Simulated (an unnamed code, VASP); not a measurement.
## Cu in VASP and in the unnamed code

INCAR

```
  PREC = Accurate
  ENCUT = 520
  EDIFF = 1E-6
  ISMEAR = 0
  SIGMA = 0.15
  LREAL = False
  LASPH = True
  NELM = 60
  ALGO = Normal
  ISIF = 2
  LWAVE = False
  LCHARG = False
  GGA = PS
  NBANDS = 12
```

Contents of KPOINTS:

```
regular mesh
0
Gamma
  24 24 24
```

POSCAR

```
Cu
1.0
    0.0000000000      1.8559271533      1.5105391101
    1.8559271533      0.0000000000      1.5105391101
    1.8559271533      1.8559271533      0.0000000000
Cu
1
Direct
    0.0000000000      0.0000000000      0.0000000000
```

Input for the unnamed code:

```yaml
crystal:
  lattice:
    - [0.0, 1.8559271533, 1.5105391101]
    - [1.8559271533, 0.0, 1.5105391101]
    - [1.8559271533, 1.8559271533, 0.0]
  atoms:
    - { symbol: Cu, position: [0.0, 0.0, 0.0] }
basis:
  ecutwfc: 520.0
kpoints:
  mp_grid: { grid: [24, 24, 24] }
hamiltonian:
  xc: pbesol
  pseudopotentials: { kind: paw, paw: { folder: soft_1 } }
scf:
  occupations: { method: gaussian, width: 0.15 }
output:
  forces: true
  stress: true
  eigenvalues: true
```

Alike in both runs: task single point; functional PBEsol; k mesh 24 × 24 × 24; occupations gaussian, width 0.15 eV; no spin polarisation.

```csv
,VASP,unnamed code
version,VASP 6.6.1,unnamed code
potentials or method,"VASP PAW PBE potentials, release 64 (Cu)","scalar-relativistic, plane waves, PAW"
plane-wave cutoff (eV),520,520
valence electrons in the cell,11,19
```

```csv
,VASP,unnamed code,unnamed code less VASP
gap on the k mesh at the Fermi level (eV),none,none,-
pressure (GPa),18.8,17.9,-0.81
"traceless stress, the component that is largest in VASP (GPa)",2.33,2.32,-0.003
```

VASP's potentials were made for PBE, not for PBEsol, and the unnamed code warns of the same on its side. A gap of «none» marks a metal or a gap that the smearing closes. VASP's potentials hold 11 valence electrons a cell and the unnamed code's 19, so a difference there can come from the potentials and not from the codes.

Cost of the runs:

|  | VASP | unnamed code |
| --- | --- | --- |
| wall time | not given | 23 s |
| run on | 1 core | 1 thread |
| processor | Intel Xeon 8259CL | Arm Neoverse N1 |
| launch command | `mpirun -np 1 vasp_std > vasp.out` | `dft run input.yaml --threads 1 --pin off --max-ram 2048MiB --backend cpu --events-out ev --progress --plain --runs-dir out` |

Each time is that of a single run on a host shared with other jobs, which can slow it. A time includes anything else that the run computed. The unnamed code was a development build. These times show the scale of the cost.
